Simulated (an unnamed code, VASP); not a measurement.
**Cd3Hg2S5: VASP beside the unnamed code**

```
Cd Hg S
1.0
    -2.10540    2.10540   14.86751
     2.10540   -2.10540   14.86751
     2.10540    2.10540  -14.86751
Cd Hg S
3 2 5
Direct
  0.90099 0.90099 0.00000
  0.50000 0.50000 0.00000
  0.09901 0.09901 0.00000
  0.69922 0.69922 0.00000
  0.30078 0.30078 0.00000
  0.35162 0.85162 0.50000
  0.95050 0.45050 0.50000
  0.54950 0.04950 0.50000
  0.14838 0.64838 0.50000
  0.75000 0.25000 0.50000
```

Alike in both runs: task single point; functional PBE; k mesh 12 × 12 × 12; occupations gaussian, width 0.02 eV; no spin polarisation.

|  | VASP | unnamed code |
| --- | --- | --- |
| version | VASP 6.6.1 | unnamed code |
| potentials or method | VASP PAW PBE potentials, release 64 (Cd, Hg, S) | scalar-relativistic, plane waves, PAW |
| plane-wave cutoff (eV) | 500 | 420 |
| valence electrons in the cell | 90 | 130 |

VASP gave:

```
gap on the k mesh at the Fermi level (eV) : 0.32
least direct gap on the mesh (eV)         : 0.32
pressure (GPa)                            : 0.3
```

Problem. Which values does the unnamed code return?

Solution. gap on the k mesh at the Fermi level (eV): 0.32; least direct gap on the mesh (eV): 0.32; pressure (GPa): 0.0.

With one functional, cell and mesh, what is left measures potentials, basis and numerics. VASP's potentials hold 90 valence electrons a cell and the unnamed code's 130, so a difference there can come from the potentials and not from the codes.

Neither program's run includes spin-orbit coupling.

Run times:

- unnamed code: 13 min of wall time on 4 threads of an Intel Xeon at 2.5 GHz (Skylake/Cascade Lake), started by `dft run input.yaml --threads 4 --pin off --max-ram 8192MiB --backend cpu --events-out ev --progress --plain --runs-dir out`.

Each time is that of a single run on a host shared with other jobs, which can slow it. A run may also have computed things that aren't shown. The unnamed code was a development build. These times show the scale of the cost.
